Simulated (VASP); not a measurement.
# Sc3Al (P-6m2) in VASP: single point with PBE

Aim: the single point of Sc3Al with PBE.

Program: VASP 6.6.1. These are calculated values, not measurements. Logs are shortened: lines on timing, memory, paths and dates and some standing lists are left out, and cuts for length are marked.

## 1. The cell of the first run

Symmetry: P-6m2, No. 187, hexagonal system. Conventional cell: a = 2.744 Å, b = 2.744 Å, c = 9.858 Å, α = 90.00°, β = 90.00°, γ = 120.00°. Sc (site symmetry -6m2) has 12 Sc at 2.74 to 2.89 Å within 3.6 Å. Sc (site symmetry 3m) has 9 Sc at 2.74 to 2.89 Å and 3 Al at 2.97 Å within 3.6 Å. Within 3.6 Å of Al (site symmetry -6m2) lie 6 Al at 2.74 Å and 6 Sc at 2.97 Å.

## 2. Single point, PBE

The input, INCAR:

```
SYSTEM = Sc3Al
ALGO = Normal
EDIFF = 1E-6
ENCUT = 520
GGA = PE
ISIF = 2
ISMEAR = 0
LASPH = .TRUE.
LCHARG = .FALSE.
LREAL = .FALSE.
LWAVE = .FALSE.
NBANDS = 26
NELM = 100
PREC = Accurate
SIGMA = 0.1
```

The input, KPOINTS:

```
k-points
0
G
  6 6 2
  0 0 0
```

The input, POSCAR:

```
Sc3Al
1.0
    2.7441234600      0.0000000000      0.0000000000
   -1.3720617300      2.3764806300      0.0000000000
    0.0000000000      0.0000000000      9.8584668100
Sc Al
3 1
Direct
    0.0000000000      0.0000000000      0.0000000000
    0.3333333300      0.6666666700      0.7547884000
    0.3333333300      0.6666666700      0.2452116000
    0.0000000000      0.0000000000      0.5000000000
```

Potentials or basis: VASP PAW PBE potentials, release 64 (Sc_sv, Al).

Command:

```bash
$ cat potpaw_PBE.64/Sc_sv/POTCAR potpaw_PBE.64/Al/POTCAR > POTCAR
$ mpirun -np 1 vasp_std > vasp.out
```

OUTCAR:

```text
SYSTEM = Sc3Al
   EDIFF = 1E-6
   ENCUT = 520
   GGA = PE
   ISIF = 2
   ISMEAR = 0
   LASPH = .TRUE.
   LREAL = .FALSE.
   NELM = 100
   PREC = Accurate

 ion  position               nearest neighbor table
   1  0.000  0.000  0.000-   2 2.89   3 2.89   2 2.89   3 2.89   2 2.89   3 2.89
   2  0.333  0.667  0.755-   1 2.89   1 2.89   1 2.89   4 2.97   4 2.97   4 2.97
   3  0.333  0.667  0.245-   1 2.89   1 2.89   1 2.89   4 2.97   4 2.97   4 2.97
   4  0.000  0.000  0.500-   2 2.97   3 2.97   2 2.97   3 2.97   2 2.97   3 2.97

  LATTYP: Found a hexagonal cell.
 ALAT       =     2.7441234600
 C/A-ratio  =     3.5925740783

  Lattice vectors:

 A1 = (   2.7441234600,   0.0000000000,   0.0000000000)
 A2 = (  -1.3720617300,   2.3764806300,   0.0000000000)
 A3 = (   0.0000000000,   0.0000000000,   9.8584668100)

Analysis of symmetry for initial positions (statically):
=====================================================================
 Subroutine PRICEL returns:
 Original cell was already a primitive cell.

 Routine SETGRP: Setting up the symmetry group for a
 hexagonal supercell.

 Subroutine GETGRP returns: Found 12 space group operations
 (whereof 12 operations were pure point group operations)
 out of a pool of 24 trial point group operations.

The static configuration has the point symmetry D_3h.

Analysis of symmetry for dynamics (positions and initial velocities):
=====================================================================
 Subroutine PRICEL returns:
 Original cell was already a primitive cell.

 Routine SETGRP: Setting up the symmetry group for a
 hexagonal supercell.

 Subroutine GETGRP returns: Found 12 space group operations
 (whereof 12 operations were pure point group operations)
 out of a pool of 24 trial point group operations.

The dynamic configuration has the point symmetry D_3h.

 Subroutine INISYM returns: Found 12 space group operations
 (whereof 12 operations are pure point group operations),
 and found     1 'primitive' translations

----------------------------------------------------------------------------------------

                                     Primitive cell

  volume of cell :      64.2906

  direct lattice vectors                    reciprocal lattice vectors
     2.744123460  0.000000000  0.000000000     0.364415091  0.210395151  0.000000000
    -1.372061730  2.376480630  0.000000000     0.000000000  0.420790301  0.000000000
[... 77 lines left out ...]
   NELM   =    100;   NELMIN=  2; NELMDL= -5     # of ELM steps
   EDIFF  = 0.1E-05   stopping-criterion for ELM
   LREAL  =      F    real-space projection
   EDIFFG = 0.1E-04   stopping-criterion for IOM
   NSW    =      0    number of steps for IOM
   IBRION =     -1    ionic relax: 0-MD 1-quasi-New 2-CG
   NFREE  =      0    steps in history (QN), initial steepest desc. (CG)
   ISIF   =      2    stress and relaxation
   ISYM   =      2    0-nonsym 1-usesym 2-fastsym
   POTIM  = 0.5000    time-step for ionic-motion
   TEBEG  =    0.0;   TEEND  =   0.0 temperature during run
   PSTRESS=    0.0 pullay stress
   NELECT =      36.0000    total number of electrons
   NUPDOWN=      -1.0000    fix difference up-down
   EMIN   =  10.00;   EMAX   =-10.00  energy-range for DOS
   EFERMI =   0.00;   METHOD = LEGACY
   ISMEAR =     0;   SIGMA  =   0.10  broadening in eV -4-tet -1-fermi 0-gaus
   EFERMI_NEDOS =   21; number of points for ismear=-14 and -15
   IALGO  =     38    algorithm
   IMIX   =      4    mixing-type and parameters
     AMIX     =   0.40;   BMIX     =  1.00
     AMIX_MAG =   1.60;   BMIX_MAG =  1.00
  volume/ion in A,a.u.               =      16.07       108.46
  Fermi-wavevector in a.u.,A,eV,Ry     =   1.349356  2.549913 24.772968  1.820762
  Thomas-Fermi vector in A             =   2.476950
   LORBIT       =      0    0 simple, 1 ext, 2 COOP (PROOUT), +10 PAW based schemes
   GGA     = PE    functional components
   LHFCALC =     F    Hartree Fock is set to
   AEXX    =    0.0000 exact exchange contribution
   IVDW    =     0    specifies the selected vdW correction
   LEPSILON=     F    determine dielectric tensor
   LRPA    =     F    only Hartree local field effects (RPA)
 non-spin polarized calculation
 Gauss-broadening in eV      SIGMA  =   0.10
  energy-cutoff  :      520.00
  volume of cell :       64.29
 maximum number of plane-waves:      1761
   NGX = 11   NGY = 11   NGZ = 37

 number of electron      35.9999999 magnetization

 Free energy of the ion-electron system (eV)
  ---------------------------------------------------
  ext. energy  EPLUGINS =         0.00000000
  ---------------------------------------------------
  free energy    TOTEN  =       -20.17730310 eV

  energy without entropy =      -20.15479877  energy(sigma->0) =      -20.16605093

 E-fermi :   6.9044     XC(G=0): -11.3720

 val. band max:        6.8837447949   @ k =   0.3333   0.1667   0.0000
 cond. band min:       6.9309087439   @ k =   0.3333   0.0000   0.0000
 fundamental gap:      0.0471639490
 Fermi energy:         6.9044420567

 k-point     1 :       0.0000    0.0000    0.0000
  band No.  band energies     occupation
      1     -41.6551      2.00000
      2     -41.6022      2.00000
      3     -41.4316      2.00000
      4     -20.7366      2.00000
      5     -20.3235      2.00000
      6     -19.7483      2.00000
[... 395 lines left out ...]
     25       9.7416      0.00000
     26      10.5020      0.00000

------------------------ aborting loop because EDIFF is reached ----------------------------------------

  FORCE on cell =-STRESS in cart. coord.  units (eV):
  Direction    XX          YY          ZZ          XY          YZ          ZX
  --------------------------------------------------------------------------------------
  -------------------------------------------------------------------------------------
  Total       15.5481336     15.5481336      8.1262278      0.0000000      0.0000000     -0.0000000
  in kB      387.4730863    387.4730871    202.5127027      0.0000000      0.0000000     -0.0000000
  external PRESSURE =     325.8196254 kB  Pullay stress =       0.0000000 kB

 VOLUME and BASIS-vectors are now :
 -----------------------------------------------------------------------------
  energy-cutoff  :      520.00
  volume of cell :       64.29
      direct lattice vectors                 reciprocal lattice vectors
     2.744123460  0.000000000  0.000000000     0.364415091  0.210395151  0.000000000
    -1.372061730  2.376480630  0.000000000     0.000000000  0.420790301  0.000000000
     0.000000000  0.000000000  9.858466810     0.000000000  0.000000000  0.101435651

 POSITION                                       TOTAL-FORCE (eV/Angst)
 -----------------------------------------------------------------------------------
      0.00000      0.00000      0.00000        -0.000000     -0.000000      0.000000
     -0.00000      1.58432      7.44106         0.000000      0.000000     -1.337359
     -0.00000      1.58432      2.41741        -0.000000      0.000000      1.337359
      0.00000      0.00000      4.92923        -0.000000      0.000000      0.000000
 -----------------------------------------------------------------------------------
    total drift:                                0.000027     -0.000016     -0.000000

  FREE ENERGIE OF THE ION-ELECTRON SYSTEM (eV)
  ---------------------------------------------------
  free  energy   TOTEN  =       -20.1773031020 eV

  energy  without entropy=      -20.1547987680  energy(sigma->0) =      -20.16605093
```

OSZICAR:

```text
N       E                     dE             d eps       ncg     rms          rms(c)
DAV:   1     0.558529958994E+03    0.55853E+03   -0.16114E+04   728   0.151E+03
DAV:   2     0.854824011071E+01   -0.54998E+03   -0.54188E+03   912   0.644E+02
DAV:   3    -0.207314398439E+02   -0.29280E+02   -0.28446E+02  1188   0.185E+02
DAV:   4    -0.215070795595E+02   -0.77564E+00   -0.76068E+00  1192   0.290E+01
DAV:   5    -0.215216180584E+02   -0.14538E-01   -0.14501E-01  1224   0.478E+00    0.170E+01
DAV:   6    -0.212682851754E+02    0.25333E+00   -0.13307E+01  1244   0.294E+01    0.773E+00
DAV:   7    -0.209289776086E+02    0.33931E+00   -0.16743E+01  1230   0.222E+01    0.631E+00
DAV:   8    -0.202081943222E+02    0.72078E+00   -0.54079E+00  1252   0.142E+01    0.168E+00
DAV:   9    -0.201793303495E+02    0.28864E-01   -0.22713E-01  1154   0.364E+00    0.575E-01
DAV:  10    -0.201777321646E+02    0.15982E-02   -0.17264E-02  1198   0.124E+00    0.241E-01
DAV:  11    -0.201773711872E+02    0.36098E-03   -0.49421E-03  1096   0.756E-01    0.709E-02
DAV:  12    -0.201773067114E+02    0.64476E-04   -0.60973E-04  1216   0.302E-01    0.319E-02
DAV:  13    -0.201773071395E+02   -0.42815E-06   -0.64968E-05  1248   0.838E-02    0.162E-02
DAV:  14    -0.201773021590E+02    0.49805E-05   -0.25299E-05  1120   0.551E-02    0.262E-03
DAV:  15    -0.201773031020E+02   -0.94303E-06   -0.77920E-07   504   0.127E-02
   1 F= -.20177303E+02 E0= -.20166051E+02  d E =-.225043E-01
```

Wall time 53 s (1 thread of AMD EPYC, shared host); peak memory 0.15 GiB.

What came out:

```yaml
Free_energy: -20.1773 eV
Pressure: 32.6 GPa
Largest_force: 1.337 eV/Å
Band_gap_on_the_k_mesh: zero (band 18 reaches 7.67 eV, above the bottom of band 19 at 6.16 eV)
```

Forces on the atoms (eV/Å):
```
Sc   0.000  0.000  0.000
Sc   0.000  0.000 -1.337
Sc   0.000  0.000  1.337
Al   0.000  0.000  0.000
```

Caveat: the k points lie up to 0.44 Å⁻¹ apart; forces of over 1 eV/Å act on the atoms, so gaps and moduli don't describe the material at rest.
